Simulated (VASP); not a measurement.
Runs of VASP 6.6.1 on MgZn3Te4. Symmetry: P-43m, No. 215, cubic system. Conventional cell: a = 6.265 Å, b = 6.265 Å, c = 6.265 Å, α = 90.00°, β = 90.00°, γ = 90.00°. Within 3.7 Å of Mg (site symmetry -43m) lie 4 Te at 2.79 Å. Within 3.5 Å of Zn (site symmetry -42m) lie 4 Te at 2.69 Å. Te (site symmetry 3m) has 3 Zn at 2.69 Å and 1 Mg at 2.79 Å within 3.5 Å. 

```csv
level,potentials or basis,cutoff (eV),smearing,gap on the mesh (eV),pressure (GPa),largest force (eV/Å)
LDA,"VASP PAW LDA potentials, release 64 (Mg, Zn, Te)",600,gaussian 0.02 eV,(a),-3.5,0.12
r2SCAN,"VASP PAW PBE potentials, release 64 (Mg, Zn, Te)",660,gaussian 0.02 eV,1.77,-1.3,0.02
PBE,"VASP PAW PBE potentials, release 64 (Mg, Zn, Te)",600,gaussian 0.01 eV,1.24,0.0,0.01
PBE,"VASP PAW PBE potentials, release 64 (Mg, Zn, Te)",600,gaussian 0.02 eV,1.24,0.0,0.01
```

Alike in all rows: task single point; no spin polarisation; cell as given; k mesh 6 × 6 × 6.

Q: Estimate the missing entries.

A: (a) 1.05.

Caveats: spin-orbit coupling is left out, which moves the levels of the heavy elements; the cell stands under tension (at least some runs); the PAW data sets were made with another functional, which shifts forces and pressure a little (at least some runs).

A k mesh can miss the band edges, and the runs leave out spin-orbit coupling on Te.

Wall-clock times with 8 atoms in the input: LDA single point, 4.2 min; PBE single point (2 runs), 4.1 to 4.9 min each; r2SCAN single point, 23 min. They ran on one MPI rank of virtual AMD Turin. Launch command: `mpirun -np 1 vasp_std > vasp.out`. Each time covers all that its run computed. The hosts were shared with other jobs, which can slow a run.
